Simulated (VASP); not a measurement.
Crystal: Sr3HfBi.

```xyz
5
Lattice="0.0000 4.4500 0.0000 -7.0361 2.2250 0.0000 0.0000 2.2250 7.0361" Properties=species:S:1:pos:R:3 pbc="T T T"
Sr    0.0000    0.0000    0.0000
Sr   -1.4072    2.2250    2.8144
Sr   -2.8144    4.4500    5.6289
Hf   -4.2216    4.4500    1.4072
Bi   -5.6289    6.6750    4.2216
```

```yaml
Program: VASP 6.6.1
Task: relaxation of cell and atoms
Functional: PBE
Potentials_or_basis: VASP PAW PBE potentials, release 64 (Sr_sv, Hf_pv, Bi_d)
Cutoff: 500 eV
k_mesh: 4 × 4 × 4
Occupations: gaussian, width 0.1 eV
Spin: no spin polarisation
```

At the start: pressure -3.7 GPa; volume 44.06 Å³/atom.

Question: How do energy, volume and symmetry change on relaxing?

Answer: Over 21 steps the energy falls by 340.1 meV/atom and the volume is 38.83 Å³/atom (-11.9 %); space group Cm (No. 8, to 0.1 Å) before and after.

Step by step:
```
step  energy change (eV)  largest force (eV/Å)  pressure (GPa)  volume (Å³)
   1              0.0000                1.0587           -3.66       220.30
   2             -0.6409                0.8939           -1.27       189.72
   3             -0.7343                0.8645            0.61       176.34
   4             -0.9106                1.0030            0.68       175.77
   5             -1.1636                0.8423            1.38       173.62
   6             -1.2966                0.6040            0.14       182.26
   7             -1.3371                0.4327           -0.74       190.82
   8             -1.4613                0.3750           -0.05       189.36
   9             -1.4838                0.4440            0.52       188.34
  10             -1.5591                0.3744           -0.10       192.91
  11             -1.5847                0.5057           -0.73       198.00
  12             -1.6334                0.4927           -0.02       193.94
  13             -1.6365                0.4800            0.20       192.76
  14             -1.6717                0.3105            0.02       193.98
  15             -1.6895                0.1316           -0.17       195.64
  16             -1.6930                0.1591            0.24       193.28
  17             -1.6932                0.1391            0.17       193.70
  18             -1.6972                0.0913            0.07       194.25
  19             -1.6987                0.0632           -0.03       194.84
  20             -1.7000                0.0427           -0.01       194.49
  21             -1.7004                0.0351            0.01       194.16
```

Final structure:
```xyz
5
Lattice="0.0000 4.0932 0.0000 -7.2663 2.0466 0.2853 -0.2688 2.0466 6.5384" Properties=species:S:1:pos:R:3 pbc="T T T"
Sr   -7.0343    4.0932    6.4715
Sr   -1.5087    2.0466    2.6048
Sr   -3.5336    4.0932    5.5851
Hf   -4.6049    4.0932    2.0611
Bi   -5.9240    6.1399    3.7486
```

Caveat: the k points lie up to 0.41 Å⁻¹ apart in the final cell, too coarse for converged energies and pressures of a metal.

The PBE cell relaxation behind this (5 atoms in its input) took 86 min of wall time on one MPI rank of virtual AMD Turin. The command was `mpirun -np 1 vasp_std > vasp.out`. The host was shared, so the time is rough.
